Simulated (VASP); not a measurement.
Here is a VASP 6.6.1 calculation.

The input INCAR:

```
PREC = Accurate ; ENCUT = 520
EDIFF = 1E-7 ; ISMEAR = 0
SIGMA = 0.1 ; LREAL = Auto
LASPH = T ; NELM = 150
ALGO = Normal ; ISIF = 2
LWAVE = F ; LCHARG = F
ISPIN = 2 ; MAGMOM = 0 0 0 0 1 1 1 1 1 1 1 1 1 1 1 1
LORBIT = 11 ; LMAXMIX = 4
GGA = PE ; NBANDS = 62
```

The input KPOINTS:

```
Automatic mesh
0
Gamma
  4 4 4
```

File POSCAR:

```
Ca2YAlC6N6
1.0
    0.0000000000      5.2385000000      5.2385000000
    5.2385000000      0.0000000000      5.2385000000
    5.2385000000      5.2385000000      0.0000000000
Ca Y Al C N
2 1 1 6 6
Direct
    0.2500000000      0.2500000000      0.2500000000
    0.7500000000      0.7500000000      0.7500000000
    0.0000000000      0.0000000000      0.0000000000
    0.5000000000      0.5000000000      0.5000000000
    0.7989882600      0.2010117400      0.2010117400
    0.2010117400      0.7989882600      0.2010117400
    0.2010117400      0.2010117400      0.7989882600
    0.2010117400      0.7989882600      0.7989882600
    0.7989882600      0.2010117400      0.7989882600
    0.7989882600      0.7989882600      0.2010117400
    0.6873150700      0.3126849300      0.3126849300
    0.3126849300      0.6873150700      0.3126849300
    0.3126849300      0.3126849300      0.6873150700
    0.3126849300      0.6873150700      0.6873150700
    0.6873150700      0.3126849300      0.6873150700
    0.6873150700      0.6873150700      0.3126849300
```

Potentials or basis: VASP PAW PBE potentials, release 64 (Ca_sv, Y_sv, Al, C, N).

The run is started by

```bash
$ cat potpaw_PBE.64/Ca_sv/POTCAR potpaw_PBE.64/Y_sv/POTCAR potpaw_PBE.64/Al/POTCAR potpaw_PBE.64/C/POTCAR potpaw_PBE.64/N/POTCAR > POTCAR
$ mpirun -np 1 vasp_std > vasp.out
```

(1) Predict the pressure.

(2) Estimate the band gap on the k mesh.

(3) What does it give for the largest force?

Answers

(1) 13.5 GPa.

(2) zero (filled and empty bands overlap).

(3) 3.559 eV/Å.

Caveat: the cell stands under pressure; forces of over 1 eV/Å act on the atoms, so gaps and moduli don't describe the material at rest.

The PBE single point behind this (16 atoms in its input) took 13 min of wall time on one MPI rank of Intel Xeon Platinum 8488C (Sapphire Rapids). The host was shared with other jobs.
